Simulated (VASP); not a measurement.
# C in VASP: further runs, part 2 of 2

VASP 6.6.1. The steps go on from the part before.

### Step 3. Single point, PBE-based screened hybrid with 25 % exact exchange

The input, POSCAR:

```
C
1.0
    2.4562275060      0.0000000000      0.0000000000
   -1.2281137530      2.1271554177      0.0000000000
    0.0000000000      0.0000000000     24.1339601687
C
4
Direct
    0.6666666667      0.3333333333      0.5704754400
    0.3333333333      0.6666666667      0.4295245600
    0.0000000000      0.0000000000      0.4295312300
    0.0000000000      0.0000000000      0.5704687700
```

The input, INCAR.step1:

```
PREC = Accurate
ENCUT = 520
EDIFF = 1E-5
ISMEAR = -1
SIGMA = 0.05
LREAL = F
LASPH = T
NELM = 60
ALGO = Normal
ISIF = 2
LWAVE = T
LCHARG = F
NBANDS = 16
GGA = PE
```

The input, INCAR.step2:

```
PREC = Accurate
ENCUT = 520
EDIFF = 1E-6
ISMEAR = -1
SIGMA = 0.05
LREAL = F
LASPH = T
NELM = 60
ALGO = Normal
ISIF = 2
LWAVE = F
LCHARG = F
GGA = PE
LHFCALC = T
AEXX = 0.25
HFSCREEN = 0.6
PRECFOCK = Normal
NBANDS = 16
ISTART = 1
```

The input, KPOINTS:

```
Automatic mesh
0
Gamma
  6 6 1
```

Potentials or basis: VASP PAW PBE potentials, release 64 (C).

Started as:

```
$ cat potpaw_PBE.64/C/POTCAR > POTCAR
$ cp INCAR.step1 INCAR
$ mpirun -np 1 vasp_std > vasp.out
$ cp INCAR.step2 INCAR
$ mpirun -np 1 vasp_std > vasp.out
```

OUTCAR:

```text
PREC = Accurate
   ENCUT = 520
   EDIFF = 1E-6
   ISMEAR = -1
   LREAL = F
   LASPH = T
   NELM = 60
   ISIF = 2
   GGA = PE
   LHFCALC = T
   AEXX = 0.25
   HFSCREEN = 0.6
   PRECFOCK = Normal
   ISTART = 1

 ion  position               nearest neighbor table
   1  0.667  0.333  0.570-   4 1.42   4 1.42   4 1.42
   2  0.333  0.667  0.430-   3 1.42   3 1.42   3 1.42
   3  0.000  0.000  0.430-   2 1.42   2 1.42   2 1.42
   4  0.000  0.000  0.570-   1 1.42   1 1.42   1 1.42

  LATTYP: Found a hexagonal cell.
 ALAT       =     2.4562275060
 C/A-ratio  =     9.8256208392

  Lattice vectors:

 A1 = (   2.4562275060,   0.0000000000,   0.0000000000)
 A2 = (  -1.2281137530,   2.1271554177,   0.0000000000)
 A3 = (   0.0000000000,   0.0000000000,  24.1339601687)

Analysis of symmetry for initial positions (statically):
=====================================================================
 Subroutine PRICEL returns:
 Original cell was already a primitive cell.

 Routine SETGRP: Setting up the symmetry group for a
 hexagonal supercell.

 Subroutine GETGRP returns: Found 12 space group operations
 (whereof 12 operations were pure point group operations)
 out of a pool of 24 trial point group operations.

The static configuration has the point symmetry D_3d.

Analysis of symmetry for dynamics (positions and initial velocities):
=====================================================================
 Subroutine PRICEL returns:
 Original cell was already a primitive cell.

 Routine SETGRP: Setting up the symmetry group for a
[... 112 lines left out ...]
     AMIX_MAG =   1.60;   BMIX_MAG =  1.00
  volume/ion in A,a.u.               =      31.52       212.73
  Fermi-wavevector in a.u.,A,eV,Ry     =   0.822652  1.554586  9.207823  0.676756
  Thomas-Fermi vector in A             =   1.934024
   LORBIT       =      0    0 simple, 1 ext, 2 COOP (PROOUT), +10 PAW based schemes
   GGA     = PE    functional components
   LHFCALC =     T    Hartree Fock is set to
   PRECFOCK=normal    Normal, Fast or Accurate (Low or Medium for compatibility)
   ENCUT4O =  -1.0   cutoff for four orbital integrals eV
   NKREDX  =     1    reduce k-point grid by
   NKREDY  =     1    reduce k-point grid by
   NKREDZ  =     1    reduce k-point grid by
   AEXX    =    0.2500 exact exchange contribution
   HFSCREEN=    0.6000 screening length (either q_TF or 0.3 A-1)
   HFSCREENC=   0.6000 screening length for correlation (either q_TF or 0.3 A-1)
   ENCUTFOCK=  -1.0 apply spherical cutoff to Coloumb kernel
   IVDW    =     0    specifies the selected vdW correction
   LEPSILON=     F    determine dielectric tensor
   LRPA    =     F    only Hartree local field effects (RPA)
 non-spin polarized calculation
  energy-cutoff  :      520.00
  volume of cell :      126.09
 maximum number of plane-waves:      3452
  NGX = 14; NGY = 14; NGZ =140

 number of electron      15.9999996 magnetization

 Free energy of the ion-electron system (eV)
  ---------------------------------------------------
  ext. energy  EPLUGINS =         0.00000000
  ---------------------------------------------------
  free energy    TOTEN  =       -39.45550093 eV

  energy without entropy =      -39.44768880  energy(sigma->0) =      -39.45159487

 E-fermi :  -1.7485     XC(G=0):  -2.8359

 val. band max:       -1.7485678318   @ k =   0.3333   0.3333   0.0000
 cond. band min:      -1.4030617064   @ k =   0.3333   0.3333   0.0000
 fundamental gap:      0.3455061254
 Fermi energy:        -1.7485060803

 k-point     1 :       0.0000    0.0000    0.0000
  band No.  band energies     occupation
      1     -23.1290      2.00000
      2     -22.9945      2.00000
      3     -10.4593      2.00000
      4      -9.5211      2.00000
      5      -5.3117      2.00000
      6      -5.3117      2.00000
[... 110 lines left out ...]
      3     -15.5892      2.00000
      4     -15.5484      2.00000
      5     -13.2675      2.00000
      6     -13.2675      2.00000
[... 8 lines left out ...]
     15      11.5474      0.00000
     16      12.4047      0.00000

------------------------ aborting loop because EDIFF is reached ----------------------------------------

  FORCE on cell =-STRESS in cart. coord.  units (eV):
  Direction    XX          YY          ZZ          XY          YZ          ZX
  --------------------------------------------------------------------------------------
  -------------------------------------------------------------------------------------
  Total       -0.0138469     -0.0138469      0.1213039      0.0000000      0.0000000     -0.0000000
  in kB       -0.1759404     -0.1759404      1.5413069      0.0000000      0.0000000     -0.0000000
  external PRESSURE =       0.3964754 kB  Pullay stress =       0.0000000 kB

 VOLUME and BASIS-vectors are now :
 -----------------------------------------------------------------------------
  energy-cutoff  :      520.00
  volume of cell :      126.09
      direct lattice vectors                 reciprocal lattice vectors
     2.456227506  0.000000000  0.000000000     0.407128410  0.235055697  0.000000000
    -1.228113753  2.127155418  0.000000000     0.000000000  0.470111395  0.000000000
     0.000000000  0.000000000 24.133960169     0.000000000  0.000000000  0.041435388

 POSITION                                       TOTAL-FORCE (eV/Angst)
 -----------------------------------------------------------------------------------
      1.22811      0.70905     13.76783        -0.000000      0.000000      0.057848
     -0.00000      1.41810     10.36613         0.000000     -0.000000     -0.057848
      0.00000      0.00000     10.36629        -0.000000      0.000000      0.013137
      0.00000      0.00000     13.76767         0.000000     -0.000000     -0.013137
 -----------------------------------------------------------------------------------
    total drift:                                0.000000      0.000000      0.000000

  FREE ENERGIE OF THE ION-ELECTRON SYSTEM (eV)
  ---------------------------------------------------
  free  energy   TOTEN  =       -39.4555009345 eV

  energy  without entropy=      -39.4476887976  energy(sigma->0) =      -39.45159487
```

Wall time 9.2 min (1 thread of Intel Xeon Platinum 8375C at 2.90GHz (Ice Lake), shared host); peak memory 0.32 GiB.

Results:

* Free energy: -39.4555 eV
* Largest force: 0.058 eV/Å
* Band gap on the k mesh: zero (filled and empty bands touch)

Forces on the atoms (eV/Å):
```
C    0.000  0.000  0.058
C    0.000  0.000 -0.058
C    0.000  0.000  0.013
C    0.000  0.000 -0.013
```

Caveat: the k points lie up to 0.49 Å⁻¹ apart; there is no dipole correction, which matters where the two faces differ; the PAW data sets were made with another functional, which shifts forces and pressure a little.

The gap in the log of VASP goes by the Fermi energy; the results here count the filled bands.